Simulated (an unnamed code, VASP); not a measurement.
# Li in VASP and in the unnamed code

```
Li
1.0
     6.98000    0.00000    0.00000
     0.00000    6.98000    0.00000
     0.00000    0.00000    6.98000
Li
17
Direct
  0.04777 0.89141 0.93779
  0.52045 0.99184 0.00899
  0.01899 0.49885 0.00321
  0.99821 0.01696 0.51674
  0.26545 0.23503 0.24804
  0.48390 0.52044 0.99653
  0.53589 0.02617 0.49171
  0.69330 0.35912 0.30311
  0.02251 0.48967 0.51615
  0.25775 0.75949 0.27161
  0.24793 0.22156 0.78562
  0.45535 0.47868 0.54577
  0.76092 0.74957 0.26774
  0.75233 0.25492 0.76941
  0.30045 0.77426 0.70755
  0.74319 0.72859 0.73110
  0.89463 0.12645 0.14219
```

Alike in both runs: functional LDA; k mesh 3 × 3 × 3; occupations gaussian, width 0.15 eV; no spin polarisation.

The unnamed code relaxed the structure, and its values are those at the end. VASP's run is a single point on that final structure, the one shown.

|  | VASP | unnamed code |
| --- | --- | --- |
| version | VASP 6.6.1 | unnamed code |
| potentials or method | VASP PAW LDA potentials, release 64 (Li_sv) | scalar-relativistic, plane waves, PAW |
| plane-wave cutoff (eV) | 520 | 420 |
| valence electrons in the cell | 51 | 51 |

|  | VASP | unnamed code | unnamed code less VASP |
| --- | --- | --- | --- |
| rms of the force components (eV/Å) | 0.005 | 0.005 | -0.0004 |

LDA's correlation is that of Perdew and Zunger in VASP and of Perdew and Wang (1992) in the unnamed code.

Noted on VASP's run: the cutoff is under 1.25 times that of the potentials, so the pressure is a little rough.

Run times:

- unnamed code: 49 s of wall time on 2 threads of an AMD EPYC 7B13 (Zen 3), started by `dft run input.yaml --threads 2 --pin off --max-ram 5120MiB --backend cpu --events-out ev --progress --plain --runs-dir out`.

Each time is that of a single run on a shared host, so it is rough. The unnamed code's time covers its whole relaxation, of 13 steps. The unnamed code was a development build.
